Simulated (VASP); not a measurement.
# InAs: single point with PBE+D3(BJ)

The system is InAs, a slab with vacuum.

```
As In
1.0
     4.32207    0.00000    0.00000
    -2.16104    3.74302    0.00000
     0.00000    0.00000   21.73869
As In
2 2
Direct
  0.00000 0.00000 0.18400
  0.33333 0.66667 0.35571
  0.33333 0.66667 0.22459
  0.66667 0.33333 0.38819
```

```
Program                : VASP 6.6.1
Task                   : single point
Functional             : PBE
Dispersion             : D3(BJ)
Potentials or basis    : VASP PAW PBE potentials, release 64 (As, In_d)
Cutoff                 : 400 eV
k mesh                 : 6 × 6 × 1
Occupations            : gaussian, width 0.1 eV
Spin                   : no spin polarisation
Dipole correction      : yes
Further INCAR settings : ALGO = Normal; EDIFF = 1e-06; NBANDS = 26; NELMDL = -8
```

| Quantity | Value |
| --- | --- |
| Largest force | 0.299 eV/Å |
| Band gap on the k mesh | zero (filled and empty bands touch) |
| Dispersion energy per atom | -0.208 eV |

Forces in eV/Å, atoms in the order of the input:
```
As   0.000  0.000  0.299
As   0.000  0.000  0.063
In   0.000  0.000 -0.294
In   0.000  0.000 -0.068
```

Levels at points of the mesh, in eV from the Fermi level:
```csv
k point,band 14,band 15,band 16,band 17,band 18,band 19,band 20,band 21,band 22,band 23
"(0.00, 0.00, 0.00)",-2.30,-1.52,-1.52,-0.10,-0.01,-0.01,0.90,1.63,3.27,3.53
"(0.50, 0.00, 0.00)",-5.24,-2.75,-2.56,-1.17,-1.03,0.37,1.19,2.12,3.07,4.53
```

It took 2.3 min on 1 thread of Intel Xeon 8481C, with other jobs on the host, peak memory 0.34 GiB.

Caveat: spin-orbit coupling is left out, which moves the levels of the heavy elements.
